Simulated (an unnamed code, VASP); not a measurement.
# Ga2O3: VASP beside the unnamed code

```
CELL_PARAMETERS angstrom
2.49226 1.43891 4.48064
-2.49226 1.43891 4.48064
0.00000 -2.87782 4.48064
ATOMIC_POSITIONS crystal
Ga 0.85543 0.85543 0.85543
Ga 0.64457 0.64457 0.64457
Ga 0.14457 0.14457 0.14457
Ga 0.35543 0.35543 0.35543
O 0.75000 0.44637 0.05363
O 0.44637 0.05363 0.75000
O 0.05363 0.75000 0.44637
O 0.25000 0.55363 0.94637
O 0.94637 0.25000 0.55363
O 0.55363 0.94637 0.25000
```

Alike in both runs: task single point; functional PBE; k mesh 6 × 6 × 6; non-collinear spin, spin-orbit coupling.

|  | VASP | unnamed code |
| --- | --- | --- |
| version | VASP 6.6.1 | unnamed code |
| potentials or method | VASP PAW PBE potentials, release 64 (Ga_d, O) | plane waves, PAW |
| plane-wave cutoff (eV) | 520 | 420 |
| occupations | gaussian, width 0.01 eV | fixed |
| valence electrons in the cell | 88 | 88 |

|  | VASP | unnamed code | unnamed code less VASP |
| --- | --- | --- | --- |
| pressure (GPa) | 10.4 | 9.4 | -1.01 |
| traceless stress, the component that is largest in VASP (GPa) | -0.85 | -0.78 | +0.077 |
| rms of the force components (eV/Å) | 0.027 | 0.021 | -0.0055 |

Atom by atom the forces differ by 0.007 eV/Å (rms over components).

Run times:

- unnamed code: 57 s of wall time on 4 threads of an Intel Xeon at 2.5 GHz (Skylake/Cascade Lake), started by `dft run input.yaml --threads 4 --pin off --max-ram 6451MiB --backend cpu --events-out ev --progress --plain --runs-dir out`.

Each run was timed once on a host shared with other jobs, which can slow it. A run may also have computed things that aren't shown. The unnamed code was a development build.
